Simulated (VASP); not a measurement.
Runs of VASP 6.6.1 on MnSe. Symmetry: Fm-3m, No. 225, cubic system. The conventional cell has a = 5.440 Å, b = 5.440 Å, c = 5.440 Å, α = 90.00°, β = 90.00°, γ = 90.00°. Mn (site symmetry m-3m) has 6 Se at 2.72 Å within 3.6 Å. Within 3.6 Å of Se (site symmetry m-3m) lie 6 Mn at 2.72 Å. 

```tsv
level	U	gap on the mesh (eV)	pressure (GPa)	moment (μB)
LDA+U	Mn d U = 4.0 eV	0.30	(b)	4.99
LDA+U	Mn d U = 6.0 eV	(a)	-0.6	5.00
LDA+U	Mn d U = 2.0 eV	none	-4.3	4.89
LDA	-	none	-9.7	4.47
```

Alike in all rows: task single point; potentials or basis VASP PAW LDA potentials, release 64 (Mn_pv, Se); spin collinear, ferromagnetic start; cell as given; k mesh 11 × 11 × 11; cutoff (eV) 520; smearing fermi-dirac 0.1 eV.

Q: Estimate the missing entries.

A: (a) 0.57; (b) -1.9.

Caveats: a cell with one magnetic atom can't hold antiferromagnetic order, which such compounds often take; an odd mesh through Γ misses points on the zone boundary, where band edges can lie (at least some runs); the cell stands under tension (at least some runs); semilocal functionals often make such compounds metallic where correlation or magnetic order opens a gap, which also shifts bond lengths (at least some runs).

A k mesh can miss the band edges, and the runs leave out spin-orbit coupling on Se.

A gap of «none» marks levels without a gap at the run's occupations.

Wall-clock times with 2 atoms in the input: LDA+U single point (3 runs), 46 to 52 s each; LDA single point, 51 s. They ran on one MPI rank of Intel Xeon Platinum 8559C (Emerald Rapids). Launch command: `mpirun -np 1 vasp_std > vasp.out`. This isn't a like-for-like benchmark. The hosts were shared with other jobs.
